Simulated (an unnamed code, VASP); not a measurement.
## Ga2O3: VASP beside the unnamed code

File INCAR:

```
PREC     = Accurate       # precision mode
ENCUT    = 520            # plane-wave cutoff, eV
EDIFF    = 1E-7           # SCF threshold, eV
ISMEAR   = 0              # smearing method
SIGMA    = 0.05           # smearing width, eV
LREAL    = F              # projectors in reciprocal space
LASPH    = T              # aspherical terms in the spheres
NELM     = 80             # most SCF steps
ALGO     = Normal         # electronic algorithm
ISIF     = 2              # what is computed and relaxed
LWAVE    = F              # write WAVECAR
LCHARG   = T              # write CHGCAR
GGA      = PE             # functional
LELF     = T              # ELF
LVHAR    = T            
NBANDS   = 55             # bands
```

The input KPOINTS:

```
Automatic mesh
0
Gamma
  6 6 6
```

File POSCAR:

```
Ga2O3
1.0
    2.5287245560      1.4599598031      4.4275093335
   -2.5287245560      1.4599598031      4.4275093335
    0.0000000000     -2.9199196063      4.4275093334
Ga O
4 6
Direct
    0.3558687539      0.3558687539      0.3558687539
    0.1441312461      0.1441312461      0.1441312461
    0.6441312461      0.6441312461      0.6441312461
    0.8558687539      0.8558687539      0.8558687539
    0.5531733332      0.9468266668      0.2500000000
    0.2500000000      0.5531733332      0.9468266668
    0.9468266668      0.2500000000      0.5531733332
    0.4468266668      0.0531733332      0.7500000000
    0.7500000000      0.4468266668      0.0531733332
    0.0531733332      0.7500000000      0.4468266668
```

Input for the unnamed code:

```yaml
crystal:
  lattice:
    - [2.528724556, 1.4599598031, 4.4275093335]
    - [-2.528724556, 1.4599598031, 4.4275093335]
    - [0.0, -2.9199196063, 4.4275093334]
  atoms:
    - { symbol: Ga, position: [0.3558687539, 0.3558687539, 0.3558687539] }
    - { symbol: Ga, position: [0.1441312461, 0.1441312461, 0.1441312461] }
    - { symbol: Ga, position: [0.6441312461, 0.6441312461, 0.6441312461] }
    - { symbol: Ga, position: [0.8558687539, 0.8558687539, 0.8558687539] }
    - { symbol: O, position: [0.5531733332, 0.9468266668, 0.25] }
    - { symbol: O, position: [0.25, 0.5531733332, 0.9468266668] }
    - { symbol: O, position: [0.9468266668, 0.25, 0.5531733332] }
    - { symbol: O, position: [0.4468266668, 0.0531733332, 0.75] }
    - { symbol: O, position: [0.75, 0.4468266668, 0.0531733332] }
    - { symbol: O, position: [0.0531733332, 0.75, 0.4468266668] }
basis:
  ecutwfc: 420
kpoints:
  mp_grid: { grid: [6, 6, 6] }
hamiltonian:
  xc: pbe
scf:
  occupations: { method: gaussian, width: 0.05 }
output:
  forces: true
  stress: true
  eigenvalues: true
```

Change from the starting cell: strain +0.000 along x and y, -0.025 along z, atoms carried along.

Alike in both runs: task single point; functional PBE; k mesh 6 × 6 × 6; occupations gaussian, width 0.05 eV; no spin polarisation.

|  | VASP | unnamed code |
| --- | --- | --- |
| version | VASP 6.6.1 | unnamed code |
| potentials or method | VASP PAW PBE potentials, release 64 (Ga_d, O) | scalar-relativistic, plane waves, PAW |
| plane-wave cutoff (eV) | 520 | 420 |
| valence electrons in the cell | 88 | 88 |

```csv
,VASP,unnamed code,unnamed code less VASP
gap on the k mesh at the Fermi level (eV),2.61,2.62,+0.008
least direct gap on the mesh (eV),2.83,2.84,+0.008
pressure (GPa),5.9,5.0,-0.98
"traceless stress, the component that is largest in VASP (GPa)",3.92,4.02,+0.102
rms of the force components (eV/Å),0.063,0.055,-0.0075
```

Atom by atom the forces differ by 0.008 eV/Å (rms over components).

Time and hardware:

|  | VASP | unnamed code |
| --- | --- | --- |
| wall time | not given | 5 s |
| run on | 1 core | 2 threads |
| processor | Intel Xeon Platinum 8259CL (Skylake/Cascade Lake) | Arm Neoverse V1 |
| launch command | `mpirun -np 1 vasp_std > vasp.out` | `dft run input.yaml --threads 2 --pin off --max-ram 5120MiB --backend cpu --events-out ev --progress --plain --runs-dir out` |

Each time is that of a single run on a shared host, so it is rough. A run may also have computed things that aren't shown. The unnamed code was a development build. These times show the scale of the cost.
